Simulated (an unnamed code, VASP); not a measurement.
One calculation of Ni, two programs

```
Ni
1.0
     0.01768    1.77679    1.77679
     1.77679    0.01768    1.77679
     1.77679    1.77679    0.01768
Ni
1
Direct
  0.00000 0.00000 0.00000
```

Change from the starting cell: equal xy, yz and zx shear strains of +1 %.

Alike in both runs: task single point; functional LDA; k mesh 20 × 20 × 20; occupations fermi-dirac, width 0.05 eV; collinear spin.

```csv
,VASP,unnamed code
version,VASP 6.6.1,unnamed code
potentials or method,"VASP PAW LDA potentials, release 64 (Ni), cutoff 600 eV","all-electron LAPW, scalar-relativistic"
```

The unnamed code gave:

```
pressure (GPa)                                                : -19.5
traceless stress, the component that is largest in VASP (GPa) : -1.13
net moment per atom (μB)                                      : 0.63
size of the moment on the site where the two differ most (μB) : 0.65
```

Question: What did VASP give for the same quantities?

Answer: Pressure (GPa): -19.2; traceless stress, the component that is largest in VASP (GPa): -1.11; net moment per atom (μB): 0.61; size of the moment on the site where the two differ most (μB): 0.62.

LDA's correlation is that of Perdew and Zunger in VASP and of Perdew and Wang (1992) in the unnamed code. Site moments also hang on the region over which each program counts them. The unnamed code ran all-electron here, and VASP with PAW potentials.

How long it took:

|  | VASP | unnamed code |
| --- | --- | --- |
| wall time | not given | 146 s |
| run on | 1 core | 1 thread |
| processor | virtual AMD Turin | Arm Neoverse V1 |
| launch command | `mpirun -np 1 vasp_std > vasp.out` | `dft run input.yaml --threads 1 --pin off --max-ram 3072MiB --backend cpu --events-out ev --progress --plain --runs-dir out` |

Each time is that of a single run on a shared host, so it is rough. A run may also have computed things that aren't shown. The unnamed code was a development build. These times show the scale of the cost.
